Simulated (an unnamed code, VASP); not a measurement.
## Ti in VASP and in the unnamed code

```
Ti
1.0
     2.96954    0.00000    0.00000
    -1.48477    2.57169    0.00000
     0.00000    0.00000    4.71099
Ti
2
Cartesian
  1.4848 0.8572 3.5332
  0.0000 1.7145 1.1777
```

Alike in both runs: task single point; functional r2SCAN50; k mesh 5 × 5 × 3; occupations fermi-dirac, width 0.05 eV; no spin polarisation.

|  | VASP | unnamed code |
| --- | --- | --- |
| version | VASP 6.6.1 | unnamed code |
| potentials or method | VASP PAW PBE potentials, release 64 (Ti_sv) | unnamed-code PAW |
| plane-wave cutoff (eV) | 520 | 500 |
| valence electrons in the cell | 24 | 24 |

VASP gave:

```
gap on the k mesh at the Fermi level (eV)                     : none
pressure (GPa)                                                : -8.2
traceless stress, the component that is largest in VASP (GPa) : -1.28
```

**Question.** What did the unnamed code give for the same quantities?

**Answer.** gap on the k mesh at the Fermi level (eV): none; pressure (GPa): -7.3; traceless stress, the component that is largest in VASP (GPa): -1.91.

VASP's potentials were made for PBE, not for r2SCAN50. A gap of «none» marks a metal or a gap that the smearing closes. With one functional, cell and mesh, what is left measures potentials, basis and numerics.

The k mesh is coarse, so the values compare programs but aren't converged.

Run times:

- unnamed code: 28 s of wall time on 2 threads of an Arm Neoverse V2, started by `dft run input.yaml --threads 2 --pin off --max-ram 5632MiB --backend cpu --events-out ev --progress --plain --runs-dir out`.

Each time is that of a single run on a host shared with other jobs, which can slow it. A run may also have computed things that aren't shown. The unnamed code was a development build. These times show the scale of the cost.
